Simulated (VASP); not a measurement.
# W3S in VASP: relaxation of the atoms with PBE

Aim: the relaxation of the atoms of W3S with PBE.

All numbers are computed with VASP 6.6.1; they aren't measurements. Logs are shortened: lines on timing, memory, paths and dates and some standing lists are left out, and cuts for length are marked.

## Step 1: The cell of the first run

The cell holds a slab with vacuum, 4 atoms: a = 2.855 Å, b = 2.855 Å, c = 19.445 Å, α = 90.00°, β = 90.00°, γ = 90.00°.

## Step 2: Relaxation of the atoms, PBE

The input, INCAR:

```
PREC     = Accurate       # precision mode
ENCUT    = 520            # plane-wave cutoff, eV
EDIFF    = 1E-6           # SCF threshold, eV
ISMEAR   = 0              # smearing method
SIGMA    = 0.1            # smearing width, eV
LREAL    = False          # projectors in reciprocal space
LASPH    = True           # aspherical terms in the spheres
NELM     = 100            # most SCF steps
ALGO     = Normal         # electronic algorithm
ISIF     = 2              # what is computed and relaxed
LWAVE    = False          # write WAVECAR
LCHARG   = False          # write CHGCAR
LDIPOL   = True         
IDIPOL   = 3            
DIPOL    = 0.5 0.5 0.355
GGA      = PE             # functional
IBRION   = 2              # ionic algorithm
NSW      = 36             # ionic steps
EDIFFG   = -0.025         # ionic threshold
```

The input, KPOINTS:

```
regular mesh
0
Gamma
  9 9 1
```

The input, POSCAR:

```
W3S
1.0
    2.8547213223      0.0000000000      0.0000000000
    0.0000000000      2.8547213223      0.0000000000
    0.0000000000      0.0000000000     19.4446428902
W S
3 1
Selective dynamics
Direct
    0.5000000000      0.5000000000      0.2057121863  F F F
    0.0000000000      0.0000000000      0.3071173012  F F F
    0.5000000000      0.5000000000      0.4085774645  F F F
    0.5000000000      1.0000000000      0.4993031073  F F T
```

Potentials or basis: VASP PAW PBE potentials, release 64 (W_sv, S).

The run is started by

```console
$ cat potpaw_PBE.64/W_sv/POTCAR potpaw_PBE.64/S/POTCAR > POTCAR
$ mpirun -np 1 vasp_std > vasp.out
```

OUTCAR:

```text
PREC = Accurate
   ENCUT = 520
   EDIFF = 1E-6
   ISMEAR = 0
   LREAL = False
   LASPH = True
   NELM = 100
   ISIF = 2
   GGA = PE
   IBRION = 2
   NSW = 36
   EDIFFG = -0.025

 ion  position               nearest neighbor table
   1  0.500  0.500  0.206-   2 2.82   2 2.82   2 2.82   2 2.82
   2  0.000  0.000  0.307-   1 2.82   1 2.82   1 2.82   1 2.82   3 2.82   3 2.82   3 2.82   3 2.82

   3  0.500  0.500  0.409-   4 2.27   4 2.27   2 2.82   2 2.82   2 2.82   2 2.82
   4  0.500  0.000  0.499-   3 2.27   3 2.27

  LATTYP: Found a simple tetragonal cell.
 ALAT       =     2.8547213223
 C/A-ratio  =     6.8113979247

  Lattice vectors:

 A1 = (   2.8547213223,   0.0000000000,   0.0000000000)
 A2 = (   0.0000000000,   2.8547213223,   0.0000000000)
 A3 = (   0.0000000000,   0.0000000000,  19.4446428902)

Analysis of symmetry for initial positions (statically):
=====================================================================
 Subroutine PRICEL returns:
 Original cell was already a primitive cell.

 Routine SETGRP: Setting up the symmetry group for a
 simple tetragonal supercell.

 Subroutine GETGRP returns: Found  4 space group operations
 (whereof  4 operations were pure point group operations)
 out of a pool of 16 trial point group operations.

The static configuration has the point symmetry C_2v.

Analysis of symmetry for dynamics (positions and initial velocities):
=====================================================================
 Subroutine PRICEL returns:
 Original cell was already a primitive cell.

 Routine SETGRP: Setting up the symmetry group for a
 simple tetragonal supercell.

 Subroutine GETGRP returns: Found  4 space group operations
 (whereof  4 operations were pure point group operations)
 out of a pool of 16 trial point group operations.

The dynamic configuration has the point symmetry C_2v.

Analysis of constrained symmetry for selective dynamics:
=====================================================================
 Subroutine PRICEL returns:
 Original cell was already a primitive cell.

 Routine SETGRP: Setting up the symmetry group for a
 simple tetragonal supercell.

 Subroutine GETGRP returns: Found  4 space group operations
 (whereof  4 operations were pure point group operations)
 out of a pool of 16 trial point group operations.

The constrained configuration has the point symmetry C_2v.

 Subroutine INISYM returns: Found  4 space group operations
 (whereof  4 operations are pure point group operations),
 and found     1 'primitive' translations

----------------------------------------------------------------------------------------

                                     Primitive cell

  volume of cell :     158.4628

  direct lattice vectors                    reciprocal lattice vectors
     2.854721322  0.000000000  0.000000000     0.350296890  0.000000000  0.000000000
     0.000000000  2.854721322  0.000000000     0.000000000  0.350296890  0.000000000
     0.000000000  0.000000000 19.444642890     0.000000000  0.000000000  0.051428047

  length of vectors
     2.854721322  2.854721322 19.444642890     0.350296890  0.350296890  0.051428047

  position of ions in fractional coordinates (direct lattice)
     0.500000000  0.500000000  0.205712186
     0.000000000  0.000000000  0.307117301
     0.500000000  0.500000000  0.408577464
     0.500000000  0.000000000  0.499303107

  ion indices of the primitive-cell ions
   primitive index   ion index
                 1           1
                 2           2
                 3           3
                 4           4

----------------------------------------------------------------------------------------

 KPOINTS: regular mesh

Automatic generation of k-mesh.
 Grid dimensions read from file:
 generate k-points for:    9    9    1

 Generating k-lattice:

  Cartesian coordinates                     Fractional coordinates (reciprocal lattice)
     0.038921877  0.000000000  0.000000000     0.111111111  0.000000000  0.000000000
     0.000000000  0.038921877  0.000000000     0.000000000  0.111111111  0.000000000
     0.000000000  0.000000000  0.051428047     0.000000000  0.000000000  1.000000000

  Length of vectors
     0.038921877  0.038921877  0.051428047

  Shift w.r.t. Gamma in fractional coordinates (k-lattice)
     0.000000000  0.000000000  0.000000000

 Subroutine IBZKPT returns following result:
 ===========================================

 Found     25 irreducible k-points:

 Following reciprocal coordinates:
            Coordinates               Weight
  0.000000  0.000000  0.000000      1.000000
  0.111111  0.000000  0.000000      2.000000
  0.000000  0.111111  0.000000      2.000000
  0.222222  0.000000  0.000000      2.000000
  0.000000  0.222222  0.000000      2.000000
  0.333333  0.000000  0.000000      2.000000
[... 16 lines left out ...]
  0.444444  0.333333  0.000000      4.000000
 -0.333333  0.444444  0.000000      4.000000
   k-points           NKPTS =     25   k-points in BZ     NKDIM =     25   number of bands    NBANDS=     28
   number of dos      NEDOS =    301   number of ions     NIONS =      4
   total plane-waves  NPLWV =  86400
   dimension x,y,z NGX =    24 NGY =   24 NGZ =  150
   dimension x,y,z NGXF=    48 NGYF=   48 NGZF=  300
   ions per type =               3   1
   NGX,Y,Z   is equivalent  to a cutoff of  13.98, 13.98, 12.82 a.u.
   NGXF,Y,Z  is equivalent  to a cutoff of  27.95, 27.95, 25.65 a.u.
 SYSTEM =  unknown system
   PREC   = accura    normal or accurate (medium, high low for compatibility)
   ISTART =      0    job   : 0-new  1-cont  2-samecut
   ICHARG =      2    charge: 1-file 2-atom 10-const
   ISPIN  =      1    spin polarized calculation?
   LNONCOLLINEAR =      F non collinear calculations
   LSORBIT =      F    spin-orbit coupling
   LASPH  =      T    aspherical Exc in radial PAW
   ENCUT  =  520.0 eV  38.22 Ry    6.18 a.u.   5.31  5.31 36.15*2*pi/ulx,y,z
   NELM   =    100;   NELMIN=  2; NELMDL= -5     # of ELM steps
   EDIFF  = 0.1E-05   stopping-criterion for ELM
   LREAL  =      F    real-space projection
   EDIFFG = -.3E-01   stopping-criterion for IOM
   NSW    =     36    number of steps for IOM
   IBRION =      2    ionic relax: 0-MD 1-quasi-New 2-CG
   NFREE  =      1    steps in history (QN), initial steepest desc. (CG)
   ISIF   =      2    stress and relaxation
   ISYM   =      2    0-nonsym 1-usesym 2-fastsym
   POTIM  = 0.5000    time-step for ionic-motion
   TEBEG  =    0.0;   TEEND  =   0.0 temperature during run
   PSTRESS=    0.0 pullay stress
   NELECT =      48.0000    total number of electrons
   NUPDOWN=      -1.0000    fix difference up-down
   EMIN   =  10.00;   EMAX   =-10.00  energy-range for DOS
   EFERMI =   0.00;   METHOD = LEGACY
   ISMEAR =     0;   SIGMA  =   0.10  broadening in eV -4-tet -1-fermi 0-gaus
   EFERMI_NEDOS =   21; number of points for ismear=-14 and -15
   IALGO  =     38    algorithm
   IMIX   =      4    mixing-type and parameters
     AMIX     =   0.40;   BMIX     =  1.00
     AMIX_MAG =   1.60;   BMIX_MAG =  1.00
  volume/ion in A,a.u.               =      39.62       267.34
  Fermi-wavevector in a.u.,A,eV,Ry     =   1.099460  2.077678 16.446890  1.208812
  Thomas-Fermi vector in A             =   2.235855
   LORBIT       =      0    0 simple, 1 ext, 2 COOP (PROOUT), +10 PAW based schemes
   GGA     = PE    functional components
   LHFCALC =     F    Hartree Fock is set to
   AEXX    =    0.0000 exact exchange contribution
   IVDW    =     0    specifies the selected vdW correction
   LEPSILON=     F    determine dielectric tensor
   LRPA    =     F    only Hartree local field effects (RPA)
 conjugate gradient relaxation of ions
 non-spin polarized calculation
 Gauss-broadening in eV      SIGMA  =   0.10
  energy-cutoff  :      520.00
  volume of cell :      158.46
 maximum number of plane-waves:      4297
 NGX is ok and might be reduce to    24
   NGX = 11   NGY = 11   NGZ = 73

--------------------------------------- Ionic step        1  -------------------------------------------

 number of electron      47.9999995 magnetization

 Free energy of the ion-electron system (eV)
  ---------------------------------------------------
  ext. energy  EPLUGINS =         0.00000000
  ---------------------------------------------------
  free energy    TOTEN  =       -40.04941676 eV

  energy without entropy =      -40.02598554  energy(sigma->0) =      -40.03770115

------------------------ aborting loop because EDIFF is reached ----------------------------------------

  FORCE on cell =-STRESS in cart. coord.  units (eV):
  Direction    XX          YY          ZZ          XY          YZ          ZX
  --------------------------------------------------------------------------------------
  -------------------------------------------------------------------------------------
  Total       -0.4357612      0.5779806      4.1837024      0.0000000      0.0000000      0.0000000
  in kB       -4.4058704      5.8438150     42.3003499      0.0000000      0.0000000      0.0000000
  external PRESSURE =      14.5794315 kB  Pullay stress =       0.0000000 kB
[... 19 lines left out ...]
  FREE ENERGIE OF THE ION-ELECTRON SYSTEM (eV)
  ---------------------------------------------------
  free  energy   TOTEN  =       -40.0494167562 eV

  energy  without entropy=      -40.0259855365  energy(sigma->0) =      -40.03770115

 dipolmoment           0.000000      0.000000     -0.006825 electrons x Angstroem

--------------------------------------- Ionic step        2  -------------------------------------------

 number of electron      47.9999994 magnetization

------------------------ aborting loop because EDIFF is reached ----------------------------------------
[... 33 lines left out ...]
--------------------------------------- Ionic step        3  -------------------------------------------

 number of electron      47.9999995 magnetization

 dipolmoment           0.000000      0.000000      0.032037 electrons x Angstroem

 Free energy of the ion-electron system (eV)
  ---------------------------------------------------
  ext. energy  EPLUGINS =         0.00000000
  ---------------------------------------------------
  free energy    TOTEN  =       -40.13588339 eV

  energy without entropy =      -40.11463420  energy(sigma->0) =      -40.12525880

 E-fermi :   1.2382     XC(G=0):  -6.1889

 val. band max:        1.2377136135   @ k =   0.1111   0.1111   0.0000
 cond. band min:       1.2407169419   @ k =  -0.2222   0.3333   0.0000
 fundamental gap:      0.0030033284
 Fermi energy:         1.2382073543

 k-point     1 :       0.0000    0.0000    0.0000
  band No.  band energies     occupation
      1     -72.6256      2.00000
      2     -72.5536      2.00000
      3     -72.3933      2.00000
      4     -37.2085      2.00000
      5     -36.9158      2.00000
      6     -36.5847      2.00000
[... 733 lines left out ...]
     27       3.1826      0.00000
     28       4.2436      0.00000

 [... further k-points ...]

------------------------ aborting loop because EDIFF is reached ----------------------------------------

 vacuum level on the upper side and lower side of the slab       (xc-potential included)         0.116        -0.608

  FORCE on cell =-STRESS in cart. coord.  units (eV):
  Direction    XX          YY          ZZ          XY          YZ          ZX
  --------------------------------------------------------------------------------------
  -------------------------------------------------------------------------------------
  Total       -1.1605286     -1.2095396      0.5684124      0.0000000      0.0000000      0.0000000
  in kB      -11.7338093    -12.2293467      5.7470733      0.0000000      0.0000000      0.0000000
  external PRESSURE =      -6.0720276 kB  Pullay stress =       0.0000000 kB
[... 19 lines left out ...]
  FREE ENERGIE OF THE ION-ELECTRON SYSTEM (eV)
  ---------------------------------------------------
  free  energy   TOTEN  =       -40.1358833932 eV

  energy  without entropy=      -40.1146341988  energy(sigma->0) =      -40.12525880

 reached required accuracy - stopping structural energy minimisation

 vacuum level on the upper side and lower side of the slab         6.243         5.503
```

Run time: 7.6 min. Hardware: 1 thread of Intel Xeon Platinum 8259CL at 2.50GHz (Skylake/Cascade Lake), shared host; peak memory 0.34 GiB.

What came out:

| Property | Result |
| --- | --- |
| Free energy | -40.1359 eV |
| Energy gained by relaxing | 21.6 meV/atom |
| Ionic steps | 3 |
| Band gap on the k mesh | zero (bands 24 and 25 overlap by 1.35 eV) |

The path:
| step | energy change (eV) | largest force on free atoms (eV/Å) | pressure (GPa) |
| --- | --- | --- | --- |
| 1 | 0.0000 | 1.7764 | 1.46 |
| 2 | -0.0842 | 0.2616 | -0.28 |
| 3 | -0.0865 | 0.0027 | -0.61 |

Final structure:
```
CELL_PARAMETERS angstrom
2.85472 0.00000 0.00000
0.00000 2.85472 0.00000
0.00000 0.00000 19.44464
ATOMIC_POSITIONS crystal
W 0.50000 0.50000 0.20571
W 0.00000 0.00000 0.30712
W 0.50000 0.50000 0.40858
S 0.50000 0.00000 0.50463
```

Levels at points of the mesh, in eV from the Fermi level:
| k point | band 20 | band 21 | band 22 | band 23 | band 24 | band 25 | band 26 | band 27 | band 28 |
| --- | --- | --- | --- | --- | --- | --- | --- | --- | --- |
| (0.00, 0.00, 0.00) | -1.58 | -1.23 | -0.79 | -0.65 | 0.35 | 0.44 | 1.30 | 1.70 | 2.38 |

Caveat: spin-orbit coupling is left out, which moves the levels of the heavy elements.
